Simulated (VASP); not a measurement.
# Si12O23 (a cell with a defect) in VASP: single point with PBE

Aim: the single point of Si12O23 (a cell with a defect) with PBE.

Everything below comes from runs of VASP 6.6.1. Logs are shortened: lines on timing, memory, paths and dates and some standing lists are left out, and cuts for length are marked.

### Step 1. The cell of the first run

The cell holds a defect, 35 atoms: a = 7.278 Å, b = 7.278 Å, c = 9.783 Å, α = 70.36°, β = 70.36°, γ = 71.19°.

### Step 2. Single point, PBE, collinear spin

Contents of INCAR:

```
  PREC = Accurate
  ENCUT = 520
  EDIFF = 1E-6
  ISMEAR = 0
  SIGMA = 0.02
  LREAL = Auto
  LASPH = True
  NELM = 150
  ALGO = Normal
  ISIF = 2
  LWAVE = False
  LCHARG = False
  ISPIN = 2
  MAGMOM = 0 0 0 0 0 0 0 0 0 0 0 0 0 0 0 0 0 0 0 0 0 0 0 0 0 0 0 0 0.06 0 0 0 0 0 0
  LORBIT = 11
  GGA = PE
  NBANDS = 120
  NELECT = 185.0
```

Contents of KPOINTS:

```
Automatic mesh
0
Gamma
  2 2 1
```

Contents of POSCAR:

```
Si12O23
1.0
   -2.4457500000      4.2361630000      5.3885000000
    4.8915000000      0.0000000000      5.3885000000
    4.8915000000      8.4723270000      0.0000000000
Si O
12 23
Direct
    0.0916274041      0.5780808635      0.9488277991
    0.4014685457      0.9632505783      0.0242922400
    0.0286763705     -0.0413249740      0.2603604913
    0.0938657285      0.5542218654      0.4600989166
    0.3999460995      0.9363627063      0.5324820597
    0.0006908788      0.0077491324      0.7663515968
    0.6117940515      0.0711730080      0.2009642304
    0.9130719338      0.4221773934      0.2750002989
    0.5006658731      0.4936548098      0.5193494955
    0.6030266417      0.0689835653      0.6982410916
    0.8890195305      0.4374794952      0.7883452042
    0.4911396893      0.4988564135      0.0216074309
    0.3083349888      0.4482108032      0.9894478493
    0.9142402104      0.5430464186      0.1016915952
    0.9932203187      0.1801359029      0.2820122305
    0.5693036796      1.0027729651      0.0713551090
    0.5836810127      0.3143290087      0.1476317062
    0.3172069441      0.4500093498      0.4845706121
    0.9143733490      0.5072859254      0.6092843738
    0.9119377624      0.1950749499      0.8445656067
    0.1769082662      0.0510390290      0.6121292000
    0.5735947112      0.9862651756      0.5753601469
    0.5760582505      0.3089049118      0.6529682286
    0.8403239935      0.9551075737      0.2087422488
    0.4389027793      0.0160243804      0.3507977544
    0.4252223536      0.6954115891      0.5784194589
    0.6858625956      0.5002324216      0.3686555358
    0.0726991767      0.4778670291      0.3288893875
    0.0616649131      0.7982703193      0.4142558917
    0.8199259156      0.9573109778      0.7322872658
    0.4186984481      0.0193446066      0.8520256744
    0.2382085483      0.8445050083      0.1376970886
    0.6662870013      0.5541890125      0.8710663148
    0.0638004854      0.4903433394      0.8272516800
    0.0945601039      0.8128380588      0.8857266707
```

Potentials or basis: VASP PAW PBE potentials, release 64 (Si, O).

The run is started by

```bash
cat potpaw_PBE.64/Si/POTCAR potpaw_PBE.64/O/POTCAR > POTCAR
mpirun -np 1 vasp_std > vasp.out
```

OUTCAR:

```text
PREC = Accurate
   ENCUT = 520
   EDIFF = 1E-6
   ISMEAR = 0
   LREAL = Auto
   LASPH = True
   NELM = 150
   ISIF = 2
   ISPIN = 2
   LORBIT = 11
   GGA = PE
   NELECT = 185.0

 ion  position               nearest neighbor table
   1  0.092  0.578  0.949-  35 1.61  34 1.62  14 1.62  13 1.66   8 2.98   6 3.02  11 3.05  12 3.05

   2  0.401  0.963  0.024-  31 1.57  16 1.57  32 1.59   3 2.91  10 2.98   7 3.07
   3  0.029  0.959  0.260-  29 1.60  24 1.62  15 1.62  32 1.75   2 2.91   4 2.93   7 3.08
   4  0.094  0.554  0.460-  18 1.62  19 1.62  28 1.63  29 1.64   3 2.93  11 3.00   9 3.07   8 3.09

   5  0.400  0.936  0.532-  26 1.62  25 1.63  21 1.63  22 1.63   6 3.05  10 3.05   7 3.06   9 3.10

   6  0.001  0.008  0.766-  35 1.63  21 1.63  20 1.63  30 1.63   1 3.02  11 3.03  10 3.05   5 3.05

   7  0.612  0.071  0.201-  25 1.61  24 1.62  17 1.63  16 1.65  12 3.02   5 3.06   2 3.07   3 3.08

   8  0.913  0.422  0.275-  27 1.62  14 1.63  28 1.63  15 1.65   1 2.98   4 3.09
   9  0.501  0.494  0.519-  26 1.62  23 1.63  18 1.63  27 1.63  10 2.99   4 3.07   5 3.10
  10  0.603  0.069  0.698-  22 1.61  23 1.61  30 1.61  31 1.67   2 2.98   9 2.99   6 3.05   5 3.05

  11  0.889  0.437  0.788-  19 1.61  34 1.63  20 1.63  33 1.64   4 3.00   6 3.03  12 3.03   1 3.05

  12  0.491  0.499  0.022-  33 1.62  17 1.62  13 1.64   7 3.02  11 3.03   1 3.05
  13  0.308  0.448  0.989-  12 1.64   1 1.66
  14  0.914  0.543  0.102-   1 1.62   8 1.63
  15  0.993  0.180  0.282-   3 1.62   8 1.65
  16  0.569  0.003  0.071-   2 1.57   7 1.65
  17  0.584  0.314  0.148-  12 1.62   7 1.63
  18  0.317  0.450  0.485-   4 1.62   9 1.63
[... 15 lines left out ...]
  34  0.064  0.490  0.827-   1 1.62  11 1.63
  35  0.095  0.813  0.886-   1 1.61   6 1.63

  LATTYP: Found a base centered monoclinic cell.
 ALAT       =    11.8351383188
 B/A-ratio  =     0.7158620513
 C/A-ratio  =     0.8266063436
 COS(beta)  =    -0.4133031352

  Lattice vectors:

 A1 = (   2.4457500000,  -4.2361630000,  -5.3885000000)
 A2 = (  -4.8915000000,   0.0000000000,  -5.3885000000)
 A3 = (   4.8915000000,   8.4723270000,   0.0000000000)

Analysis of symmetry for initial positions (statically):
=====================================================================
 Subroutine PRICEL returns:
 Original cell was already a primitive cell.

 Routine SETGRP: Setting up the symmetry group for a
 base centered monoclinic supercell.

 Subroutine GETGRP returns: Found  1 space group operations
 (whereof  1 operations were pure point group operations)
[... 235 lines left out ...]

 Free energy of the ion-electron system (eV)
  ---------------------------------------------------
  ext. energy  EPLUGINS =         0.00000000
  ---------------------------------------------------
  free energy    TOTEN  =      -274.44653276 eV

  energy without entropy =     -274.44653276  energy(sigma->0) =     -274.44653276

 E-fermi :   3.9394     XC(G=0):  -9.2001

 val. band max:        3.8418998680   @ k =   0.5000   0.0000  -0.0000
 cond. band min:       4.0305194049   @ k =   0.0000   0.5000   0.0000
 fundamental gap:      0.1886195369
 Fermi energy:         3.9393954278

 spin component 1

 k-point     1 :       0.0000    0.0000    0.0000
  band No.  band energies     occupation
      1     -18.4289      1.00000
      2     -17.8333      1.00000
      3     -17.7793      1.00000
      4     -17.6630      1.00000
      5     -17.4702      1.00000
      6     -17.2074      1.00000
[... 417 lines left out ...]
    103      10.2260      0.00000
    104      10.2987      0.00000
 Fermi energy:         3.9393954278

 spin component 2

 k-point     1 :       0.0000    0.0000    0.0000
  band No.  band energies     occupation
      1     -18.4289      1.00000
      2     -17.8333      1.00000
      3     -17.7793      1.00000
      4     -17.6630      1.00000
      5     -17.4702      1.00000
      6     -17.2074      1.00000
[... 417 lines left out ...]
    103      10.2260      0.00000
    104      10.2987      0.00000
 [bands above 104 left out]

------------------------ aborting loop because EDIFF is reached ----------------------------------------

  FORCE on cell =-STRESS in cart. coord.  units (eV):
  Direction    XX          YY          ZZ          XY          YZ          ZX
  --------------------------------------------------------------------------------------
  -------------------------------------------------------------------------------------
  Total       -9.3401279      4.1272471      3.9957420      2.4452072     -4.8249875     -2.8513922
  in kB      -33.5058599     14.8056821     14.3339334      8.7716967    -17.3086874    -10.2288050
  external PRESSURE =      -1.4554148 kB  Pullay stress =       0.0000000 kB

 VOLUME and BASIS-vectors are now :
 -----------------------------------------------------------------------------
  energy-cutoff  :      520.00
  volume of cell :      446.62
      direct lattice vectors                 reciprocal lattice vectors
    -2.445750000  4.236163000  5.388500000    -0.102218137  0.059015665  0.092790204
     4.891500000  0.000000000  5.388500000     0.102218137 -0.059015665  0.092790199
     4.891500000  8.472327000  0.000000000     0.051109062  0.088523498 -0.046395097

 POSITION                                       TOTAL-FORCE (eV/Angst)
 -----------------------------------------------------------------------------------
      7.24478      8.42693      3.60872        -0.101266      0.156886      0.014369
      3.84867      1.90650      7.35379        -1.313510      0.507497     -0.368565
      5.89278      2.32734      5.32034         0.127191      0.109384     -0.291831
      4.73198      4.29574      3.49222        -0.025371     -0.041842     -0.012816
      6.20669      6.20560      7.20070        -0.048958     -0.061740     -0.043290
      3.78482      6.49571      0.04548        -0.064382      0.092650      0.008217
[... 27 lines left out ...]
      6.28898      7.27902      2.98600        -0.066746      0.002003     -0.030757
      8.07726      7.90474      4.88951        -0.016855     -0.019298      0.016429
 -----------------------------------------------------------------------------------
    total drift:                                0.006943      0.006906     -0.001985

  FREE ENERGIE OF THE ION-ELECTRON SYSTEM (eV)
  ---------------------------------------------------
  free  energy   TOTEN  =      -274.4465327649 eV

  energy  without entropy=     -274.4465327649  energy(sigma->0) =     -274.44653276

 total charge

# of ion       s       p       d       tot
------------------------------------------
    1        0.645   0.985   0.000   1.630
    2        0.685   0.970   0.000   1.656
    3        0.638   0.949   0.000   1.587
    4        0.644   0.986   0.000   1.630
    5        0.638   0.975   0.000   1.613
    6        0.641   0.974   0.000   1.615
[... 27 lines left out ...]
   34        1.551   3.682   0.000   5.233
   35        1.552   3.686   0.000   5.238
--------------------------------------------------
tot         43.511  96.010   0.000 139.521

 magnetization (x)

# of ion       s       p       d       tot
------------------------------------------
    1        0.000  -0.000   0.000  -0.000
    2       -0.000   0.000   0.000   0.000
    3       -0.000   0.000   0.000  -0.000
    4       -0.000   0.000   0.000  -0.000
    5        0.000  -0.000   0.000   0.000
    6        0.000   0.000   0.000   0.000
[... 27 lines left out ...]
   34       -0.000  -0.000   0.000  -0.000
   35       -0.000  -0.000   0.000  -0.000
--------------------------------------------------
tot         -0.000   0.000   0.000   0.000
```

OSZICAR:

```text
N       E                     dE             d eps       ncg     rms          rms(c)
DAV:   1     0.114911721941E+04    0.11491E+04   -0.97026E+04  1952   0.142E+03
DAV:   2    -0.216131476124E+03   -0.13652E+04   -0.13339E+04  2288   0.329E+02
DAV:   3    -0.308430013438E+03   -0.92299E+02   -0.91747E+02  2320   0.906E+01
DAV:   4    -0.309848969098E+03   -0.14190E+01   -0.14144E+01  2368   0.119E+01
DAV:   5    -0.309877998861E+03   -0.29030E-01   -0.29000E-01  2352   0.162E+00    0.484E+01
DAV:   6    -0.274433491859E+03    0.35445E+02   -0.14832E+02  2200   0.339E+01    0.228E+01
DAV:   7    -0.274450279899E+03   -0.16788E-01   -0.44460E+00  2352   0.626E+00    0.845E+00
DAV:   8    -0.274415465604E+03    0.34814E-01   -0.34111E-01  2408   0.233E+00    0.346E+00
DAV:   9    -0.274441144270E+03   -0.25679E-01   -0.11045E-01  2312   0.135E+00    0.555E-01
DAV:  10    -0.274444067902E+03   -0.29236E-02   -0.13401E-02  2400   0.481E-01    0.397E-01
DAV:  11    -0.274446108443E+03   -0.20405E-02   -0.38751E-03  2272   0.234E-01    0.156E-01
DAV:  12    -0.274446379350E+03   -0.27091E-03   -0.41065E-04  2488   0.106E-01    0.721E-02
DAV:  13    -0.274446510930E+03   -0.13158E-03   -0.35728E-04  2192   0.845E-02    0.284E-02
DAV:  14    -0.274446531063E+03   -0.20134E-04   -0.60335E-05  2384   0.378E-02    0.270E-02
DAV:  15    -0.274446532412E+03   -0.13485E-05   -0.24731E-05  2304   0.224E-02    0.122E-02
DAV:  16    -0.274446532765E+03   -0.35296E-06   -0.42239E-06  2072   0.122E-02
   1 F= -.27444653E+03 E0= -.27444653E+03  d E =-.285491E-11  mag=    -0.0000
```

stdout:

```text
POSCAR found type information on POSCAR SiO
 POSCAR found :  2 types and      35 ions
 scaLAPACK will be used
 LDA part: xc-table for (Slater+PW92), standard interpolation
 -----------------------------------------------------------------------------
|                                                                             |
[... 14 lines left out ...]
|                                                                             |
 -----------------------------------------------------------------------------

 POSCAR, INCAR and KPOINTS ok, starting setup
 FFT: planning ... GRIDC
 FFT: planning ... GRID_SOFT
 FFT: planning ... GRID
 WAVECAR not read
 entering main loop
 the old and the new charge density differ
 old charge density:   186.00000 new  185.00000
    0.484E+01
```

Run time: 18 min. Hardware: 1 thread of Oxide Virtual Turin-like, shared host; peak memory 0.78 GiB.

Results:

| Item | Value |
| --- | --- |
| Free energy | -274.4465 eV |
| Largest force | 2.418 eV/Å |
| Net moment | 0.00 μB per cell |
| Valence electrons inside the program's atomic spheres | Si 1.63, 1.66, 1.59, 1.61, 1.62 (each value once); O 5.19, 5.23, 5.21, 5.22, 5.24, 5.14 (each value once) |

Forces on the atoms (eV/Å):
```
Si  -0.101  0.157  0.014
Si  -1.314  0.507 -0.369
Si   0.127  0.109 -0.292
Si  -0.025 -0.042 -0.013
Si  -0.049 -0.062 -0.043
Si  -0.064  0.093  0.008
Si   0.060  0.069  0.100
Si  -0.137  0.006  0.003
Si  -0.026 -0.063  0.026
Si  -0.117 -0.104  0.069
Si  -0.056 -0.011  0.026
Si   0.239  0.052  0.306
O   -0.059  0.025  0.005
O   -0.009 -0.035  0.055
O   -0.223 -0.145  0.175
O    0.083  0.053  0.139
O   -0.117 -0.027 -0.006
O   -0.022  0.059  0.032
O   -0.050  0.052 -0.090
O   -0.102  0.036  0.008
O   -0.027  0.007 -0.030
O   -0.007  0.024  0.028
O    0.012  0.068 -0.055
O    0.114 -0.099 -0.202
O    0.003  0.043 -0.093
O   -0.042  0.019  0.019
O   -0.046  0.097 -0.155
O   -0.007  0.011 -0.017
O    0.124  0.185 -0.210
O    0.040  0.015 -0.051
O   -0.069 -0.465  0.141
O    2.336 -0.446  0.435
O   -0.383 -0.172  0.051
O   -0.067  0.002 -0.031
O   -0.017 -0.019  0.016
```

Caveat: the k points lie up to 0.71 Å⁻¹ apart; the cell carries a net charge on a neutralising background, which shifts energy and pressure; the cell is charged against a uniform background, so pressure and absolute levels hang on convention.
